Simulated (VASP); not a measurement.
Set up this calculation in VASP 6.6.1, as the native input.

```yaml
Task: single point
Functional: PBE
Dispersion: D4
Potentials_or_basis: VASP PAW PBE potentials, release 64 (Pb_d)
Cutoff: 400 eV
k_mesh: 12 × 12 × 1
Occupations: methfessel-paxton, width 0.1 eV
Spin: no spin polarisation
Dipole_correction: yes
Further_INCAR_settings: ALGO = Normal; EDIFF = 1e-06; NBANDS = 43; NELMDL = -8
```

The structure of Pb lies in POSCAR:

```
Pb
1.0
    3.6250887026      0.0000000000      0.0000000000
   -1.8125443513      3.1394189075      0.0000000000
    0.0000000000      0.0000000000     31.2347059302
Pb
5
Direct
    0.0000000000      0.0000000000      0.2241096816
    0.6666666667      0.3333333333      0.3138650546
    0.3333333333      0.6666666667      0.4028215031
    0.0000000000      1.0000000000      0.4908193702
    0.6666666667      0.3333333333      0.5785997209
```

The input as run:

INCAR

```
PREC     = Accurate       # precision mode
ENCUT    = 400            # plane-wave cutoff, eV
EDIFF    = 1E-6           # SCF threshold, eV
ISMEAR   = 1              # smearing method
SIGMA    = 0.1            # smearing width, eV
LREAL    = F              # projectors in reciprocal space
LASPH    = T              # aspherical terms in the spheres
NELM     = 120            # most SCF steps
ALGO     = Normal         # electronic algorithm
ISIF     = 2              # what is computed and relaxed
LWAVE    = F              # write WAVECAR
LCHARG   = F              # write CHGCAR
LDIPOL   = T            
IDIPOL   = 3            
DIPOL    = 0.5 0.5 0.402
GGA      = PE             # functional
IVDW     = 13             # dispersion correction
NBANDS   = 43             # bands
GGA_COMPAT= F            
NELMDL   = -8
```

KPOINTS

```
Automatic mesh
0
Gamma
  12 12 1
```

Potentials or basis: VASP PAW PBE potentials, release 64 (Pb_d).

Run with:

```bash
$ cat potpaw_PBE.64/Pb_d/POTCAR > POTCAR
$ mpirun -np 1 vasp_std > vasp.out
```

Results of the run:

```yaml
Largest_force: 0.036 eV/Å
Band_gap_on_the_k_mesh: zero (bands 35 and 36 overlap by 4.85 eV)
Dispersion_energy_per_atom: -0.354 eV
```

Caveat: spin-orbit coupling is left out, which moves the levels of the heavy elements.

Wall time 2.6 min on 1 thread of Intel Xeon 8481C (shared host), peak memory 0.4 GiB.
